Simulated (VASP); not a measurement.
Wanted: the native input for a VASP 6.6.1 run.

```yaml
Task: single point
Functional: PBE
Potentials_or_basis: VASP PAW PBE potentials, release 64 (Cs_sv, H)
Cutoff: 500 eV
k_mesh: 6 × 6 × 2
Occupations: methfessel-paxton, width 0.309 eV
Spin: no spin polarisation
Dipole_correction: no
Further_INCAR_settings: ALGO = Normal; EDIFF = 1e-06; NBANDS = 18
```

The structure of CsH lies in POSCAR:

```
CsH
1.0
    4.3682284934      0.0000000000      0.0000000000
   -2.1841142467      3.7829968448      0.0000000000
    0.0000000000      0.0000000000      7.8490599894
Cs H
2 2
Direct
    0.0000000000      0.0000000000      0.0000000000
    0.0000000000      0.0000000000      0.5000000000
    0.3333333333      0.6666666667      0.2500000000
    0.6666666667      0.3333333333      0.7500000000
```

The input as run:

INCAR

```
SYSTEM = CsH
  PREC = Accurate
  ENCUT = 500
  EDIFF = 1E-6
  ISMEAR = 1
  SIGMA = 0.309
  LREAL = .False.
  LASPH = .True.
  NELM = 120
  ALGO = Normal
  ISIF = 2
  LWAVE = .False.
  LCHARG = .False.
  GGA = PE
  NBANDS = 18
  GGA_COMPAT = .False.
```

KPOINTS

```
regular mesh
0
Gamma
  6 6 2
  0 0 0
```

Potentials or basis: VASP PAW PBE potentials, release 64 (Cs_sv, H).

Run with:

```console
$ cat potpaw_PBE.64/Cs_sv/POTCAR potpaw_PBE.64/H/POTCAR > POTCAR
$ mpirun -np 1 vasp_std > vasp.out
```

It gave:

* Pressure: 0.3 GPa
* Band gap on the k mesh: 2.28 eV

Caveat: spin-orbit coupling is left out, which moves the levels of the heavy elements.

Wall time 30 s on 1 thread of Intel Xeon 8481C, on a shared host, peak memory 0.24 GiB.
